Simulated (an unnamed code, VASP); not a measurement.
One calculation of Sb2Te2O3, two programs

```xyz
7
Lattice="4.8385 0.0000 0.0000 -2.4192 4.1902 0.0000 0.0000 0.0000 8.5526" Properties=species:S:1:pos:R:3 pbc="T T T"
Sb    0.0000    2.7935    2.3314
Sb    0.0000    2.7935    6.2211
Te    0.0000    0.0000    0.0000
Te    2.4192    1.3967    0.0000
O     0.0000    2.7935    4.2763
O     2.4192    1.3967    2.1791
O     2.4192    1.3967    6.3734
```

Alike in both runs: functional PBE; k mesh 3 × 3 × 2; occupations gaussian, width 0.15 eV; no spin polarisation.

The unnamed code relaxed the structure, and its values are those at the end. VASP's run is a single point on that final structure, the one shown.

|  | VASP | unnamed code |
| --- | --- | --- |
| version | VASP 6.6.1 | unnamed code |
| potentials or method | VASP PAW PBE potentials, release 64 (Sb, Te, O) | scalar-relativistic, plane waves, PAW |
| plane-wave cutoff (eV) | 520 | 420 |
| valence electrons in the cell | 40 | 80 |

|  | VASP | unnamed code | unnamed code less VASP |
| --- | --- | --- | --- |
| gap on the k mesh at the Fermi level (eV) | none | none | - |
| pressure (GPa) | 0.1 | 0.2 | +0.04 |
| rms of the force components (eV/Å) | 0.019 | 0.003 | -0.0166 |

A gap of «none» marks a metal or a gap that the smearing closes. With one functional, cell and mesh, what is left measures potentials, basis and numerics. VASP's potentials hold 40 valence electrons a cell and the unnamed code's 80, so a difference there can come from the potentials and not from the codes.

The k mesh is coarse, so the values compare programs but aren't converged. Neither program's run includes spin-orbit coupling.

Time and hardware:

- unnamed code: 52 s of wall time on 1 thread of an Arm Neoverse V2, started by `dft run input.yaml --threads 1 --pin off --max-ram 2560MiB --backend cpu --events-out ev --progress --plain --runs-dir out`.

Each run was timed once on a host shared with other jobs, which can slow it. The unnamed code's time covers its whole relaxation, of 8 steps. The unnamed code was a development build. These times show the scale of the cost.
